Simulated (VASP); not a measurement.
# Ni (Pm-3m) in VASP: a series of runs

Ni is run at these levels: r2SCAN; tasks: single point.

Everything below comes from runs of VASP 6.6.1. Logs are shortened: lines on timing, memory, paths and dates and some standing lists are left out, and cuts for length are marked.

## Step 1: The cell of the first run

It takes space group Pm-3m (No. 221, cubic). Conventional cell: a = 2.336 Å, b = 2.336 Å, c = 2.336 Å, α = 90.00°, β = 90.00°, γ = 90.00°. Within 3.1 Å of Ni (site symmetry m-3m) lie 6 Ni at 2.34 Å.

This isn't the form of Ni at room conditions, which is fcc.

## Step 2: Single point, r2SCAN, collinear spin, ferromagnetic start (12.74 Å³/atom)

Contents of POSCAR:

```
Ni
1.0
    2.3355983846      0.0000000000      0.0000000000
    0.0000000000      2.3355983846      0.0000000000
    0.0000000000      0.0000000000      2.3355983846
Ni
1
Direct
    0.0000000000      0.0000000000      0.0000000000
```

Contents of INCAR.step1:

```
SYSTEM = Ni
PREC = Accurate
ENCUT = 520
ISMEAR = -1
SIGMA = 0.05
LREAL = .False.
LASPH = .True.
NELM = 150
ISPIN = 2
MAGMOM = 0.884
LMAXMIX = 4
NBANDS = 15
GGA = PE
ALGO = Normal
EDIFF = 1E-4
LWAVE = .True.
LCHARG = .False.
```

Contents of INCAR.step2:

```
SYSTEM = Ni
PREC = Accurate
ENCUT = 520
EDIFF = 1E-6
ISMEAR = -1
SIGMA = 0.05
LREAL = .False.
LASPH = .True.
NELM = 150
ALGO = Normal
ISIF = 2
LWAVE = .False.
LCHARG = .True.
ISPIN = 2
MAGMOM = 0.884
LORBIT = 11
LMAXMIX = 4
METAGGA = R2SCAN
LMIXTAU = .True.
LELF = .True.
LVHAR = .True.
NBANDS = 15
ISTART = 1
```

Contents of KPOINTS:

```
regular mesh
0
Gamma
  15 15 15
  0 0 0
```

Potentials or basis: VASP PAW PBE potentials, release 64 (Ni).

Command:

```sh
$ cat potpaw_PBE.64/Ni/POTCAR > POTCAR
$ cp INCAR.step1 INCAR
$ mpirun -np 1 vasp_std > vasp.out
$ cp INCAR.step2 INCAR
$ mpirun -np 1 vasp_std > vasp.out
```

OUTCAR:

```text
SYSTEM = Ni
   PREC = Accurate
   ENCUT = 520
   EDIFF = 1E-6
   ISMEAR = -1
   LREAL = .False.
   LASPH = .True.
   NELM = 150
   ISIF = 2
   ISPIN = 2
   LORBIT = 11
   METAGGA = R2SCAN
   ISTART = 1

 ion  position               nearest neighbor table
   1  0.000  0.000  0.000-

  LATTYP: Found a simple cubic cell.
 ALAT       =     2.3355983846

  Lattice vectors:

 A1 = (   2.3355983846,   0.0000000000,   0.0000000000)
 A2 = (   0.0000000000,   2.3355983846,   0.0000000000)
 A3 = (   0.0000000000,   0.0000000000,   2.3355983846)

Analysis of symmetry for initial positions (statically):
=====================================================================
 Subroutine PRICEL returns:
 Original cell was already a primitive cell.

 Routine SETGRP: Setting up the symmetry group for a
 simple cubic supercell.

 Subroutine GETGRP returns: Found 48 space group operations
 (whereof 48 operations were pure point group operations)
 out of a pool of 48 trial point group operations.

The static configuration has the point symmetry O_h .

Analysis of symmetry for dynamics (positions and initial velocities):
=====================================================================
 Subroutine PRICEL returns:
 Original cell was already a primitive cell.

 Routine SETGRP: Setting up the symmetry group for a
 simple cubic supercell.

 Subroutine GETGRP returns: Found 48 space group operations
 (whereof 48 operations were pure point group operations)
 out of a pool of 48 trial point group operations.

The dynamic configuration has the point symmetry O_h .

Analysis of structural, dynamic, and magnetic symmetry:
=====================================================================
 Subroutine PRICEL returns:
 Original cell was already a primitive cell.

 Routine SETGRP: Setting up the symmetry group for a
 simple cubic supercell.

 Subroutine GETGRP returns: Found 48 space group operations
 (whereof 48 operations were pure point group operations)
 out of a pool of 48 trial point group operations.

The overall configuration has the point symmetry O_h .

 Subroutine INISYM returns: Found 48 space group operations
 (whereof 48 operations are pure point group operations),
 and found     1 'primitive' translations

----------------------------------------------------------------------------------------

                                     Primitive cell

  volume of cell :      12.7407

  direct lattice vectors                    reciprocal lattice vectors
     2.335598385  0.000000000  0.000000000     0.428155802  0.000000000  0.000000000
     0.000000000  2.335598385  0.000000000     0.000000000  0.428155802  0.000000000
     0.000000000  0.000000000  2.335598385     0.000000000  0.000000000  0.428155802

  length of vectors
     2.335598385  2.335598385  2.335598385     0.428155802  0.428155802  0.428155802

  position of ions in fractional coordinates (direct lattice)
     0.000000000  0.000000000  0.000000000

  ion indices of the primitive-cell ions
   primitive index   ion index
                 1           1

----------------------------------------------------------------------------------------

 KPOINTS: regular mesh

Automatic generation of k-mesh.
 Grid dimensions read from file:
 generate k-points for:   15   15   15

 Generating k-lattice:

  Cartesian coordinates                     Fractional coordinates (reciprocal lattice)
     0.028543720  0.000000000  0.000000000     0.066666667  0.000000000  0.000000000
     0.000000000  0.028543720  0.000000000     0.000000000  0.066666667  0.000000000
     0.000000000  0.000000000  0.028543720     0.000000000  0.000000000  0.066666667

  Length of vectors
     0.028543720  0.028543720  0.028543720

  Shift w.r.t. Gamma in fractional coordinates (k-lattice)
     0.000000000  0.000000000  0.000000000

 Subroutine IBZKPT returns following result:
 ===========================================

 Found    120 irreducible k-points:

 Following reciprocal coordinates:
            Coordinates               Weight
[... 53 lines left out ...]
      3       4.5739      1.00000
      4       5.6707      1.00000
      5       6.0865      1.00000
      6       6.1135      1.00000
      7      15.2936      0.00000
      8      23.0951      0.00000
      9      31.9091      0.00000
     10      32.8675      0.00000
     11      33.9332      0.00000
     12      41.8515      0.00000
     13      42.7695      0.00000
     14      44.7720      0.00000
     15      49.6511      0.00000

 [... further k-points ...]

 spin component 2

 k-point     1 :       0.0000    0.0000    0.0000
  band No.  band energies     occupation
      1      -1.0096      1.00000
      2       4.1998      1.00000
      3       4.1998      1.00000
      4       7.6815      0.00062
      5       7.6815      0.00062
      6       7.6815      0.00062
      7      27.5456      0.00000
      8      27.5456      0.00000
      9      27.5456      0.00000
     10      31.1011      0.00000
     11      31.1011      0.00000
     12      35.8129      0.00000
     13      50.3810      0.00000
     14      50.3810      0.00000
     15      50.3810      0.00000

 k-point     2 :       0.0667    0.0000    0.0000
  band No.  band energies     occupation
      1      -0.8737      1.00000
      2       4.2196      1.00000
      3       4.2587      1.00000
      4       7.6301      0.00172
      5       7.6301      0.00172
      6       7.6855      0.00057
      7      25.6813      0.00000
      8      27.7288      0.00000
      9      27.7288      0.00000
     10      31.1362      0.00000
     11      32.4498      0.00000
     12      36.5814      0.00000
     13      48.9427      0.00000
     14      49.9837      0.00000
     15      49.9837      0.00000
[... 365 lines left out ...]
      3       5.3978      1.00000
      4       6.7961      0.99997
      5       7.1084      0.98325
      6       7.3725      0.22965
      7      18.0387      0.00000
      8      22.3331      0.00000
      9      31.7974      0.00000
     10      33.5615      0.00000
     11      34.5384      0.00000
     12      42.8946      0.00000
     13      44.4057      0.00000
     14      45.4307      0.00000
     15      48.0571      0.00000

 k-point    24 :       0.3333    0.2000    0.0000
  band No.  band energies     occupation
      1       2.8749      1.00000
      2       4.8157      1.00000
      3       5.5636      1.00000
      4       6.9125      0.99966
      5       7.0251      0.99679
      6       7.3963      0.15641
      7      15.6357      0.00000
      8      23.3482      0.00000
      9      32.1558      0.00000
     10      33.1673      0.00000
     11      34.0469      0.00000
     12      42.1206      0.00000
     13      43.0987      0.00000
     14      45.0148      0.00000
     15      50.0174      0.00000

 [... further k-points ...]

------------------------ aborting loop because EDIFF is reached ----------------------------------------

  FORCE on cell =-STRESS in cart. coord.  units (eV):
  Direction    XX          YY          ZZ          XY          YZ          ZX
  --------------------------------------------------------------------------------------
  -------------------------------------------------------------------------------------
  Total       -0.4390018     -0.4390018     -0.4390018      0.0000000     -0.0000000      0.0000000
  in kB      -55.2055021    -55.2055021    -55.2055021      0.0000000     -0.0000000      0.0000000
  external PRESSURE =     -55.2055021 kB  Pullay stress =       0.0000000 kB

 VOLUME and BASIS-vectors are now :
 -----------------------------------------------------------------------------
  energy-cutoff  :      520.00
  volume of cell :       12.74
      direct lattice vectors                 reciprocal lattice vectors
     2.335598385  0.000000000  0.000000000     0.428155802  0.000000000  0.000000000
     0.000000000  2.335598385  0.000000000     0.000000000  0.428155802  0.000000000
     0.000000000  0.000000000  2.335598385     0.000000000  0.000000000  0.428155802

 POSITION                                       TOTAL-FORCE (eV/Angst)
 -----------------------------------------------------------------------------------
      0.00000      0.00000      0.00000         0.000000      0.000000      0.000000
 -----------------------------------------------------------------------------------
    total drift:                                0.000000      0.000000     -0.000000

  FREE ENERGIE OF THE ION-ELECTRON SYSTEM (eV)
  ---------------------------------------------------
  free  energy   TOTEN  =       -11.1717037020 eV

  energy  without entropy=      -11.1564351212  energy(sigma->0) =      -11.16406941

 total charge

# of ion       s       p       d       tot
------------------------------------------
    1        0.521   0.394   8.356   9.271

 magnetization (x)

# of ion       s       p       d       tot
------------------------------------------
    1       -0.003  -0.008   0.864   0.854
```

Run time: 98 s. Hardware: 1 thread of AMD EPYC 9R45 (Zen 5), shared host; peak memory 0.12 GiB.

What came out:

| Quantity | Value |
| --- | --- |
| Free energy | -11.1717 eV |
| Pressure | -5.5 GPa |
| Net moment | 0.84 μB per cell |
| Site moments | Ni +0.85 μB |
| Valence electrons inside the program's atomic spheres | Ni 9.27 |

Levels at points of the mesh, in eV from the Fermi level:
Spin up:
| k point | band 1 | band 2 | band 3 | band 4 | band 5 | band 6 | band 7 | band 8 | band 9 | band 10 |
| --- | --- | --- | --- | --- | --- | --- | --- | --- | --- | --- |
| (0.00, 0.00, 0.00) | -8.26 | -4.10 | -4.10 | -0.94 | -0.94 | -0.94 | 20.02 | 20.02 | 20.02 | 23.55 |
Spin down:
```csv
k point,band 2,band 3,band 4,band 5,band 6,band 7,band 8,band 9
"(0.00, 0.00, 0.00)",-3.11,-3.11,0.37,0.37,0.37,20.23,20.23,20.23
```

Caveat: the cell stands under tension; the PAW data sets were made with another functional, which shifts forces and pressure a little.

## Step 3: Single point, r2SCAN, collinear spin, ferromagnetic start (13.23 Å³/atom)

This run uses another cell than the first one, of 13.23 Å³/atom.

Contents of POSCAR:

```
Ni
1.0
    2.3651660600      0.0000000000      0.0000000000
    0.0000000000      2.3651660600      0.0000000000
    0.0000000000      0.0000000000      2.3651660600
Ni
1
Direct
    0.0000000000      0.0000000000      0.0000000000
```

Contents of INCAR.step1:

```
ALGO = Normal ; EDIFF = 1E-4
ENCUT = 520 ; GGA = PE
ISMEAR = -1 ; ISPIN = 2
LASPH = T ; LCHARG = F
LMAXMIX = 4 ; LREAL = F
LWAVE = T ; MAGMOM = 0.884
NBANDS = 15 ; NELM = 150
PREC = Accurate ; SIGMA = 0.05
```

Contents of INCAR.step2:

```
ALGO = Normal ; EDIFF = 1E-7
ENCUT = 520 ; ISIF = 2
ISMEAR = -1 ; ISPIN = 2
ISTART = 1 ; LASPH = T
LCHARG = F ; LMAXMIX = 4
LMIXTAU = T ; LORBIT = 11
LREAL = F ; LWAVE = F
MAGMOM = 0.884 ; METAGGA = R2SCAN
NBANDS = 15 ; NELM = 150
PREC = Accurate ; SIGMA = 0.05
```

Contents of KPOINTS:

```
k-points
0
Gamma
  15 15 15
```

Potentials or basis: VASP PAW PBE potentials, release 64 (Ni).

Command:

```sh
$ cat potpaw_PBE.64/Ni/POTCAR > POTCAR
$ cp INCAR.step1 INCAR
$ mpirun -np 1 vasp_std > vasp.out
$ cp INCAR.step2 INCAR
$ mpirun -np 1 vasp_std > vasp.out
```

Wall time 1.9 min (1 thread of AMD EPYC 9R45 (Zen 5), shared host); peak memory 0.12 GiB.

The run converged. Its results:

| Item | Value |
| --- | --- |
| Free energy | -11.1477 eV |
| Pressure | -10.0 GPa |
| Net moment | 0.84 μB per cell |
| Site moments | Ni +0.86 μB |
| Valence electrons inside the program's atomic spheres | Ni 9.22 |

Levels at points of the mesh, in eV from the Fermi level:
Spin up:
```
           k point  band 2  band 3  band 4  band 5  band 6  band 7  band 8  band 9
(0.00, 0.00, 0.00)   -3.95   -3.95   -0.96   -0.96   -0.96   19.55   19.55   19.55
```
Spin down:
| k point | band 2 | band 3 | band 4 | band 5 | band 6 | band 7 | band 8 | band 9 |
| --- | --- | --- | --- | --- | --- | --- | --- | --- |
| (0.00, 0.00, 0.00) | -2.95 | -2.95 | 0.35 | 0.35 | 0.35 | 19.75 | 19.75 | 19.75 |

Caveat: the cell stands under tension; the PAW data sets were made with another functional, which shifts forces and pressure a little.

## Step 4: Single point, r2SCAN, collinear spin, ferromagnetic start (13.72 Å³/atom)

This run uses another cell than the first one, of 13.72 Å³/atom.

Contents of POSCAR:

```
Ni
1.0
    2.3940123914      0.0000000000      0.0000000000
    0.0000000000      2.3940123914      0.0000000000
    0.0000000000      0.0000000000      2.3940123914
Ni
1
Direct
    0.0000000000      0.0000000000      0.0000000000
```

Contents of INCAR.step1:

```
SYSTEM = Ni
PREC     = Accurate       ! precision mode
ENCUT    = 520            ! plane-wave cutoff, eV
ISMEAR   = -1             ! smearing method
SIGMA    = 0.05           ! smearing width, eV
LREAL    = .FALSE.        ! projectors in reciprocal space
LASPH    = .TRUE.         ! aspherical terms in the spheres
NELM     = 150            ! most SCF steps
ISPIN    = 2              ! spin polarisation
MAGMOM   = 0.884          ! initial moments
LMAXMIX  = 4              ! l up to which the mixer works
NBANDS   = 15             ! bands
GGA      = PE             ! functional
ALGO     = Normal         ! electronic algorithm
EDIFF    = 1E-4           ! SCF threshold, eV
LWAVE    = .TRUE.         ! write WAVECAR
LCHARG   = .FALSE.        ! write CHGCAR
```

Contents of INCAR.step2:

```
SYSTEM = Ni
PREC     = Accurate       ! precision mode
ENCUT    = 520            ! plane-wave cutoff, eV
EDIFF    = 1E-6           ! SCF threshold, eV
ISMEAR   = -1             ! smearing method
SIGMA    = 0.05           ! smearing width, eV
LREAL    = .FALSE.        ! projectors in reciprocal space
LASPH    = .TRUE.         ! aspherical terms in the spheres
NELM     = 150            ! most SCF steps
ALGO     = Normal         ! electronic algorithm
ISIF     = 2              ! what is computed and relaxed
LWAVE    = .FALSE.        ! write WAVECAR
LCHARG   = .TRUE.         ! write CHGCAR
ISPIN    = 2              ! spin polarisation
MAGMOM   = 0.884          ! initial moments
LORBIT   = 11             ! projections on sites
LMAXMIX  = 4              ! l up to which the mixer works
METAGGA  = R2SCAN         ! meta-GGA
LMIXTAU  = .TRUE.       
LELF     = .TRUE.         ! ELF
LVHAR    = .TRUE.       
NBANDS   = 15             ! bands
ISTART   = 1
```

Contents of KPOINTS:

```
Automatic mesh
0
G
  15 15 15
  0 0 0
```

Command:

```sh
$ cat potpaw_PBE.64/Ni/POTCAR > POTCAR
$ cp INCAR.step1 INCAR
$ mpirun -np 1 vasp_std > vasp.out
$ cp INCAR.step2 INCAR
$ mpirun -np 1 vasp_std > vasp.out
```

Wall time 97 s (1 thread of AMD EPYC 9R45 (Zen 5), shared host); peak memory 0.12 GiB.

Results (log left out):

| Quantity | Value |
| --- | --- |
| Free energy | -11.1116 eV |
| Pressure | -13.5 GPa |
| Net moment | 0.85 μB per cell |
| Site moments | Ni +0.86 μB |
| Valence electrons inside the program's atomic spheres | Ni 9.17 |

Levels at points of the mesh, in eV from the Fermi level:
Spin up:
```
           k point  band 1  band 2  band 3  band 4  band 5  band 6  band 7  band 8  band 9  band 10
(0.00, 0.00, 0.00)   -7.79   -3.81   -3.81   -0.98   -0.98   -0.98   19.10   19.10   19.10    22.47
```
Spin down:
```
           k point  band 2  band 3  band 4  band 5  band 6  band 7  band 8  band 9
(0.00, 0.00, 0.00)   -2.80   -2.80    0.33    0.33    0.33   19.30   19.30   19.30
```

Caveat: the cell stands under tension; the PAW data sets were made with another functional, which shifts forces and pressure a little.

## Step 5: Single point, r2SCAN, collinear spin, ferromagnetic start

This run uses another cell than the first one, of 12.25 Å³/atom.

Contents of POSCAR:

```
Ni
1.0
    2.3052625044      0.0000000000      0.0000000000
    0.0000000000      2.3052625044      0.0000000000
    0.0000000000      0.0000000000      2.3052625044
Ni
1
Direct
    0.0000000000      0.0000000000      0.0000000000
```

Contents of INCAR.step1:

```
SYSTEM = Ni
PREC = Accurate ; ENCUT = 520
ISMEAR = -1 ; SIGMA = 0.05
LREAL = .FALSE. ; LASPH = .TRUE.
NELM = 150 ; ISPIN = 2
MAGMOM = 0.902 ; LMAXMIX = 4
NBANDS = 15 ; GGA = PE
ALGO = Normal ; EDIFF = 1E-4
LWAVE = .TRUE. ; LCHARG = .FALSE.
```

Contents of INCAR.step2:

```
SYSTEM = Ni
PREC = Accurate ; ENCUT = 520
EDIFF = 1E-6 ; ISMEAR = -1
SIGMA = 0.05 ; LREAL = .FALSE.
LASPH = .TRUE. ; NELM = 150
ALGO = Normal ; ISIF = 2
LWAVE = .FALSE. ; LCHARG = .FALSE.
ISPIN = 2 ; MAGMOM = 0.902
LORBIT = 11 ; LMAXMIX = 4
METAGGA = R2SCAN ; LMIXTAU = .TRUE.
NBANDS = 15 ; ISTART = 1
```

Contents of KPOINTS:

```
Automatic mesh
0
G
  22 22 22
  0 0 0
```

Command:

```sh
$ cat potpaw_PBE.64/Ni/POTCAR > POTCAR
$ cp INCAR.step1 INCAR
$ mpirun -np 1 vasp_std > vasp.out
$ cp INCAR.step2 INCAR
$ mpirun -np 1 vasp_std > vasp.out
```

Run time: 5.4 min. Hardware: 1 thread of AMD EPYC 9R45 (Zen 5), shared host; peak memory 0.18 GiB.

Results (log left out):

- Free energy: -11.1807 eV
- Pressure: 0.1 GPa
- Net moment: 0.83 μB per cell
- Site moments: Ni +0.84 μB
- Valence electrons inside the program's atomic spheres: Ni 9.33

Levels at points of the mesh, in eV from the Fermi level:
Spin up:
| k point | band 2 | band 3 | band 4 | band 5 | band 6 | band 7 | band 8 | band 9 |
| --- | --- | --- | --- | --- | --- | --- | --- | --- |
| (0.00, 0.00, 0.00) | -4.26 | -4.26 | -0.90 | -0.90 | -0.90 | 20.52 | 20.52 | 20.52 |
| (0.50, 0.00, 0.00) | -3.81 | -1.96 | -1.96 | -1.22 | -0.81 | 3.55 | 25.62 | 28.14 |
| (0.50, 0.50, 0.00) | -3.41 | -1.75 | -1.75 | -0.10 | 5.39 | 5.39 | 11.63 | 11.84 |
| (0.50, 0.50, 0.50) | -3.90 | -3.90 | -0.04 | -0.04 | 12.39 | 12.39 | 12.39 | 14.63 |
Spin down:
| k point | band 1 | band 2 | band 3 | band 4 | band 5 | band 6 | band 7 | band 8 | band 9 | band 10 |
| --- | --- | --- | --- | --- | --- | --- | --- | --- | --- | --- |
| (0.00, 0.00, 0.00) | -8.57 | -3.30 | -3.30 | 0.39 | 0.39 | 0.39 | 20.74 | 20.74 | 20.74 | 24.38 |
| (0.50, 0.00, 0.00) | -3.89 | -2.79 | -1.30 | -0.76 | -0.76 | 0.49 | 4.33 | 25.61 | 28.25 | 28.62 |
| (0.50, 0.50, 0.00) | -4.02 | -2.45 | -0.53 | -0.53 | 1.18 | 5.41 | 5.41 | 11.99 | 12.36 | 32.83 |
| (0.50, 0.50, 0.50) | -2.93 | -2.93 | -2.93 | 1.24 | 1.24 | 12.56 | 12.56 | 12.56 | 14.56 | 17.93 |

Caveat: the PAW data sets were made with another functional, which shifts forces and pressure a little.

## Step 6: The runs side by side

| cell | k mesh | gap on the mesh (eV) | pressure (GPa) | moment (μB) |
| --- | --- | --- | --- | --- |
| a = 2.336 Å, 1 atom | 15 × 15 × 15 | none | -5.5 | 0.84 |
| a = 2.365 Å, 1 atom | 15 × 15 × 15 | none | -10.0 | 0.84 |
| a = 2.394 Å, 1 atom | 15 × 15 × 15 | none | -13.5 | 0.85 |
| a = 2.305 Å, 1 atom | 22 × 22 × 22 | none | 0.1 | 0.83 |

Alike in all rows: task single point; level r2SCAN; potentials or basis VASP PAW PBE potentials, release 64 (Ni); spin collinear, ferromagnetic start; cutoff (eV) 520; smearing fermi-dirac 0.05 eV.

Caveats: the PAW data sets were made with another functional, which shifts forces and pressure a little; the cell stands under tension (at least some runs).

Absolute energies hang on the potentials; compare differences alone.
